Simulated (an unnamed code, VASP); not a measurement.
Ti4W: VASP beside the unnamed code

```
Ti W
1.0
     4.48636    0.00000    0.00000
     0.00000    4.48636    0.00000
     0.00000    0.00000    4.48636
Ti W
4 1
Direct
  0.50000 0.50000 0.50000
  0.00000 0.50000 0.50000
  0.50000 0.00000 0.50000
  0.50000 0.50000 0.00000
  0.00000 0.00000 0.00000
```

Change from the starting cell: species swapped into the Mn4N type (Pm-3m, No. 221).

Alike in both runs: functional PBE; k mesh 4 × 4 × 4; occupations gaussian, width 0.1 eV; no spin polarisation.

The unnamed code relaxed the structure, and its values are those at the end. VASP's run is a single point on that final structure, the one shown.

|  | VASP | unnamed code |
| --- | --- | --- |
| version | VASP 6.6.1 | unnamed code |
| potentials or method | VASP PAW PBE potentials, release 64 (Ti_sv, W_sv) | scalar-relativistic, plane waves, PAW |
| plane-wave cutoff (eV) | 550 | 420 |
| valence electrons in the cell | 62 | 62 |

|  | VASP | unnamed code | unnamed code less VASP |
| --- | --- | --- | --- |
| gap on the k mesh at the Fermi level (eV) | none | none | - |
| pressure (GPa) | 0.3 | 0.0 | -0.24 |

A gap of «none» marks a metal or a gap that the smearing closes. The functional is the same, so the differences come from potentials, cutoffs and numerics.

Spin-orbit coupling is off throughout.

Time and hardware:

|  | VASP | unnamed code |
| --- | --- | --- |
| wall time | not given | 17 s |
| run on | 4 cores (one MPI rank each) | 1 thread |
| processor | AMD EPYC 9R45 (Zen 5) | Arm Neoverse V1 |
| launch command | `mpirun -np 4 vasp_std > vasp.out` | `dft run input.yaml --threads 1 --pin off --max-ram 2560MiB --backend cpu --events-out ev --progress --plain --runs-dir out` |

Each time is that of a single run on a shared host, so it is rough. The unnamed code's time covers its whole relaxation, of 8 steps. The unnamed code was a development build. These times show the scale of the cost.
